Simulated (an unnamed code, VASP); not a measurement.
One calculation of GaN, two programs

```
CELL_PARAMETERS angstrom
5.46883 -0.09876 -0.26118
-0.09876 5.74635 -0.01209
-0.26118 -0.01209 5.58293
ATOMIC_POSITIONS crystal
Ga 0.98661 0.74121 0.93033
Ga 0.60699 0.56843 0.71292
Ga 0.85796 0.95320 0.42714
Ga 0.12021 0.23940 0.13031
Ga 0.48935 0.76380 0.15638
Ga 0.54083 0.25129 0.95085
Ga 0.04889 0.49460 0.51591
N 0.78599 0.02206 0.98698
N 0.27263 0.46053 0.81614
N 0.17829 0.96177 0.60427
N 0.39239 0.96619 0.72607
N 0.73752 0.52591 0.11941
N 0.23626 0.91273 0.24363
N 0.79092 0.30533 0.46682
```

Alike in both runs: task single point; functional PBE; k mesh 4 × 4 × 4; occupations fermi-dirac, width 0.2482 eV; no spin polarisation.

|  | VASP | unnamed code |
| --- | --- | --- |
| version | VASP 6.6.1 | unnamed code |
| potentials or method | VASP PAW PBE potentials, release 64 (Ga_d, N) | scalar-relativistic, plane waves, PAW |
| plane-wave cutoff (eV) | 520 | 420 |
| valence electrons in the cell | 126 | 126 |

```tsv
	VASP	unnamed code	unnamed code less VASP
gap on the k mesh at the Fermi level (eV)	0.03	0.03	0.000
least direct gap on the mesh (eV)	0.03	0.03	0.000
rms of the force components (eV/Å)	1.952	1.983	+0.0307
```

Atom by atom the forces differ by 0.040 eV/Å (rms over components). The functional is the same, so the differences come from potentials, cutoffs and numerics.

Cost of the runs:

- unnamed code: 34 s of wall time on 2 threads of an Intel Xeon at 2.7 GHz, started by `dft run input.yaml --threads 2 --pin off --max-ram 5120MiB --backend cpu --events-out ev --progress --plain --runs-dir out`.

Each time is that of a single run on a shared host, so it is rough. A run may also have computed things that aren't shown. The unnamed code was a development build. These times show the scale of the cost.
